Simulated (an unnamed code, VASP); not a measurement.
## Sb in VASP and in the unnamed code

```
CELL_PARAMETERS angstrom
-5.55472 -3.68918 -1.87734
0.40377 6.59185 -1.75821
5.38857 -3.19077 -7.86076
ATOMIC_POSITIONS crystal
Sb 0.67932 0.16770 0.87651
Sb 0.17942 0.66793 0.37656
Sb 0.20811 0.93902 0.78330
Sb 0.70824 0.43908 0.28308
Sb 0.23802 0.09001 0.51748
Sb 0.73829 0.58993 0.01727
Sb 0.82066 0.33222 0.62341
Sb 0.32079 0.83231 0.12345
Sb 0.29168 0.56077 0.71692
Sb 0.79192 0.06099 0.21673
Sb 0.26189 0.40999 0.98272
Sb 0.76167 0.91005 0.48257
```

Change from the starting cell: cell x2, atoms moved at random (sigma 0.1 Å) and cell strained at random (1.5 %), then relaxed without symmetry.

Alike in both runs: functional PBE; k mesh 2 × 2 × 2; occupations gaussian, width 0.1 eV; no spin polarisation.

The unnamed code relaxed the structure, and its values are those at the end. VASP's run is a single point on that final structure, the one shown.

|  | VASP | unnamed code |
| --- | --- | --- |
| version | VASP 6.6.1 | unnamed code |
| potentials or method | VASP PAW PBE potentials, release 64 (Sb) | scalar-relativistic, plane waves, PAW |
| plane-wave cutoff (eV) | 520 | 420 |
| valence electrons in the cell | 60 | 180 |

```tsv
	VASP	unnamed code	unnamed code less VASP
gap on the k mesh at the Fermi level (eV)	0.23	0.23	+0.004
least direct gap on the mesh (eV)	0.32	0.31	-0.007
pressure (GPa)	0.1	0.0	-0.07
rms of the force components (eV/Å)	0.023	0.008	-0.0150
```

VASP's potentials hold 60 valence electrons a cell and the unnamed code's 180, so a difference there can come from the potentials and not from the codes.

The k mesh is coarse, so the values compare programs but aren't converged. Neither program's run includes spin-orbit coupling.

How long it took:

|  | VASP | unnamed code |
| --- | --- | --- |
| wall time | not given | 7.4 min |
| run on | 1 core | 1 thread |
| processor | Intel Xeon Platinum 8488C (Sapphire Rapids) | Intel Xeon at 2.5 GHz (Skylake/Cascade Lake) |
| launch command | `mpirun -np 1 vasp_std > vasp.out` | `dft run input.yaml --threads 1 --pin off --max-ram 2560MiB --backend cpu --events-out ev --progress --plain --runs-dir out` |

Each time is that of a single run on a shared host, so it is rough. The unnamed code's time covers its whole relaxation, of 11 steps. The unnamed code was a development build. These times show the scale of the cost.
